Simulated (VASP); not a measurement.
# Si (Fd-3m) in VASP: relaxation of cell and atoms with PBE

Aim: the relaxation of cell and atoms of Si with PBE.

All numbers are computed with VASP 6.6.1; they aren't measurements. Logs are shortened: lines on timing, memory, paths and dates and some standing lists are left out, and cuts for length are marked.

## Step 1: The cell of the first run

Symmetry: Fd-3m, No. 227, cubic system. Conventional cell: a = 5.429 Å, b = 5.429 Å, c = 5.429 Å, α = 90.00°, β = 90.00°, γ = 90.00°. Within 3.1 Å of Si (site symmetry -43m) lie 4 Si at 2.35 Å.

## Step 2: Relaxation of cell and atoms, PBE

INCAR reads:

```
PREC     = Accurate       # precision mode
ENCUT    = 500            # plane-wave cutoff, eV
EDIFF    = 1E-7           # SCF threshold, eV
ISMEAR   = -1             # smearing method
SIGMA    = 0.08           # smearing width, eV
LREAL    = F              # projectors in reciprocal space
LASPH    = T              # aspherical terms in the spheres
NELM     = 120            # most SCF steps
ALGO     = Normal         # electronic algorithm
ISIF     = 3              # what is computed and relaxed
LWAVE    = F              # write WAVECAR
LCHARG   = F              # write CHGCAR
GGA      = PE             # functional
IBRION   = 2              # ionic algorithm
NSW      = 60             # ionic steps
EDIFFG   = -0.005         # ionic threshold
GGA_COMPAT= F            
NELMIN   = 4
```

KPOINTS reads:

```
regular mesh
0
Gamma
  12 12 12
```

POSCAR reads:

```
Si
1.0
    0.0000000000      2.7144176166      2.7144176166
    2.7144176166      0.0000000000      2.7144176166
    2.7144176166      2.7144176166      0.0000000000
Si
2
Direct
   -0.1250000000     -0.1250000000     -0.1250000000
    0.1250000000      0.1250000000      0.1250000000
```

Potentials or basis: VASP PAW PBE potentials, release 64 (Si).

On the command line:

```console
> cat potpaw_PBE.64/Si/POTCAR > POTCAR
> mpirun -np 1 vasp_std > vasp.out
```

OUTCAR:

```text
PREC = Accurate
   ENCUT = 500
   EDIFF = 1E-7
   ISMEAR = -1
   LREAL = F
   LASPH = T
   NELM = 120
   ISIF = 3
   GGA = PE
   IBRION = 2
   NSW = 60
   EDIFFG = -0.005
   NELMIN = 4

 ion  position               nearest neighbor table
   1  0.875  0.875  0.875-   2 2.35   2 2.35   2 2.35   2 2.35
   2  0.125  0.125  0.125-   1 2.35   1 2.35   1 2.35   1 2.35

  LATTYP: Found a face centered cubic cell.
 ALAT       =     5.4288352332

  Lattice vectors:

 A1 = (   0.0000000000,   2.7144176166,   2.7144176166)
 A2 = (   2.7144176166,   0.0000000000,   2.7144176166)
 A3 = (   2.7144176166,   2.7144176166,   0.0000000000)

Analysis of symmetry for initial positions (statically):
=====================================================================
 Subroutine PRICEL returns:
 Original cell was already a primitive cell.

 Routine SETGRP: Setting up the symmetry group for a
 face centered cubic supercell.

 Subroutine GETGRP returns: Found 48 space group operations
 (whereof 12 operations were pure point group operations)
 out of a pool of 48 trial point group operations.

The static configuration has the point symmetry D_3d.
 The point group associated with its full space group is O_h .

Analysis of symmetry for dynamics (positions and initial velocities):
=====================================================================
 Subroutine PRICEL returns:
 Original cell was already a primitive cell.

 Routine SETGRP: Setting up the symmetry group for a
 face centered cubic supercell.

 Subroutine GETGRP returns: Found 48 space group operations
 (whereof 12 operations were pure point group operations)
 out of a pool of 48 trial point group operations.

The dynamic configuration has the point symmetry D_3d.
 The point group associated with its full space group is O_h .

 Subroutine INISYM returns: Found 48 space group operations
 (whereof 12 operations are pure point group operations),
 and found     1 'primitive' translations

----------------------------------------------------------------------------------------

                                     Primitive cell

  volume of cell :      40.0000

  direct lattice vectors                    reciprocal lattice vectors
[... 97 lines left out ...]
   PSTRESS=    0.0 pullay stress
   NELECT =       8.0000    total number of electrons
   NUPDOWN=      -1.0000    fix difference up-down
   EMIN   =  10.00;   EMAX   =-10.00  energy-range for DOS
   EFERMI =   0.00;   METHOD = LEGACY
   ISMEAR =    -1;   SIGMA  =   0.08  broadening in eV -4-tet -1-fermi 0-gaus
   EFERMI_NEDOS =   21; number of points for ismear=-14 and -15
   IALGO  =     38    algorithm
   IMIX   =      4    mixing-type and parameters
     AMIX     =   0.40;   BMIX     =  1.00
     AMIX_MAG =   1.60;   BMIX_MAG =  1.00
  volume/ion in A,a.u.               =      20.00       134.97
  Fermi-wavevector in a.u.,A,eV,Ry     =   0.957381  1.809188 12.470807  0.916578
  Thomas-Fermi vector in A             =   2.086394
   LORBIT       =      0    0 simple, 1 ext, 2 COOP (PROOUT), +10 PAW based schemes
   GGA     = PE    functional components
   LHFCALC =     F    Hartree Fock is set to
   AEXX    =    0.0000 exact exchange contribution
   IVDW    =     0    specifies the selected vdW correction
   LEPSILON=     F    determine dielectric tensor
   LRPA    =     F    only Hartree local field effects (RPA)
 conjugate gradient relaxation of ions
 non-spin polarized calculation
  energy-cutoff  :      500.00
  volume of cell :       40.00
 maximum number of plane-waves:      1036
   NGX = 13   NGY = 13   NGZ = 13

--------------------------------------- Ionic step        1  -------------------------------------------

 number of electron       8.0000001 magnetization

 Free energy of the ion-electron system (eV)
  ---------------------------------------------------
  ext. energy  EPLUGINS =         0.00000000
  ---------------------------------------------------
  free energy    TOTEN  =       -10.84423964 eV

  energy without entropy =      -10.84395419  energy(sigma->0) =      -10.84409691

------------------------ aborting loop because EDIFF is reached ----------------------------------------

  FORCE on cell =-STRESS in cart. coord.  units (eV):
  Direction    XX          YY          ZZ          XY          YZ          ZX
  --------------------------------------------------------------------------------------
  -------------------------------------------------------------------------------------
  Total        0.5086770      0.5086770      0.5086770      0.0000000     -0.0000000      0.0000000
  in kB       20.3747678     20.3747678     20.3747678      0.0000000     -0.0000000      0.0000000
  external PRESSURE =      20.3747678 kB  Pullay stress =       0.0000000 kB
[... 59 lines left out ...]
--------------------------------------- Ionic step        3  -------------------------------------------

 number of electron       8.0000000 magnetization

 Free energy of the ion-electron system (eV)
  ---------------------------------------------------
  ext. energy  EPLUGINS =         0.00000000
  ---------------------------------------------------
  free energy    TOTEN  =       -10.84972688 eV

  energy without entropy =      -10.84948958  energy(sigma->0) =      -10.84960823

 E-fermi :   5.9159     XC(G=0):  -9.3280

 val. band max:        5.6173169596   @ k =   0.0000   0.0000   0.0000
 cond. band min:       6.2274527129   @ k =   0.4167   0.4167   0.0000
 fundamental gap:      0.6101357532
 Fermi energy:         5.9158644056

 k-point     1 :       0.0000    0.0000    0.0000
  band No.  band energies     occupation
      1      -6.1983      2.00000
      2       5.6173      1.95322
      3       5.6173      1.95322
      4       5.6173      1.95322
      5       8.1744      0.00000
      6       8.1744      0.00000
      7       8.1744      0.00000
      8       8.7530      0.00000
[... 243 lines left out ...]
 k-point    24 :      -0.4167    0.1667    0.0000
  band No.  band energies     occupation
      1      -3.6491      2.00000
      2      -1.0619      2.00000
      3       2.6775      2.00000
      4       4.0560      2.00000
      5       7.7928      0.00000
      6       9.6390      0.00000
      7      10.0001      0.00000
      8      13.5150      0.00000

 [... further k-points ...]

------------------------ aborting loop because EDIFF is reached ----------------------------------------

  FORCE on cell =-STRESS in cart. coord.  units (eV):
  Direction    XX          YY          ZZ          XY          YZ          ZX
  --------------------------------------------------------------------------------------
  -------------------------------------------------------------------------------------
  Total        0.0013020      0.0013020      0.0013020      0.0000000     -0.0000000      0.0000000
  in kB        0.0510275      0.0510275      0.0510275      0.0000000     -0.0000000      0.0000000
  external PRESSURE =       0.0510275 kB  Pullay stress =       0.0000000 kB
[... 17 lines left out ...]
  FREE ENERGIE OF THE ION-ELECTRON SYSTEM (eV)
  ---------------------------------------------------
  free  energy   TOTEN  =       -10.8497268848 eV

  energy  without entropy=      -10.8494895774  energy(sigma->0) =      -10.84960823

 reached required accuracy - stopping structural energy minimisation
```

OSZICAR:

```text
N       E                     dE             d eps       ncg     rms          rms(c)
DAV:   1     0.413278973574E+01    0.41328E+01   -0.31713E+03  1152   0.777E+02
DAV:   2    -0.108430761972E+02   -0.14976E+02   -0.14535E+02  1752   0.740E+01
DAV:   3    -0.110241263473E+02   -0.18105E+00   -0.18105E+00  1520   0.105E+01
[... 24 lines left out ...]
DAV:   3    -0.108497231751E+02    0.40808E-03   -0.87384E-04  1368   0.151E-01    0.416E-02
DAV:   4    -0.108497243631E+02   -0.11880E-05   -0.87945E-06  1688   0.269E-02    0.372E-02
DAV:   5    -0.108497269803E+02   -0.26172E-05   -0.22750E-06  1336   0.112E-02    0.938E-03
DAV:   6    -0.108497268503E+02    0.13007E-06   -0.25850E-08  1312   0.156E-03    0.440E-03
DAV:   7    -0.108497268848E+02   -0.34492E-07   -0.33421E-08   744   0.157E-03
   3 F= -.10849727E+02 E0= -.10849608E+02  d E =-.548725E-02
```

Run time: 49 s. Hardware: 1 thread of Intel Xeon 8481C, shared host; peak memory 0.15 GiB.

Results:

```yaml
Free_energy: -10.8497 eV
Relaxed_volume: 20.44 Å³/atom
Relaxed_cell: a = 3.867 Å, b = 3.867 Å, c = 3.867 Å, α = 60.00°, β = 60.00°, γ = 60.00°
Space_group_after_relaxing_to_0.1_Å: Fd-3m (No. 227)
Energy_gained_by_relaxing: 2.7 meV/atom
Ionic_steps: 3
Pressure_after_relaxing: 0.0 GPa
Band_gap_on_the_k_mesh: 0.61 eV (least direct gap 2.56 eV)
```

The path:
```csv
step,energy change (eV),largest force (eV/Å),pressure (GPa),volume (Å³)
1,0.0000,0.0000,2.04,40.00
2,-0.0030,0.0000,-1.27,41.49
3,-0.0055,0.0000,0.01,40.88
```

Final structure:
```
Si
1.0
     0.00000    2.73422    2.73422
     2.73422    0.00000    2.73422
     2.73422    2.73422    0.00000
Si
2
Direct
  0.87500 0.87500 0.87500
  0.12500 0.12500 0.12500
```

A k mesh can miss the band edges.
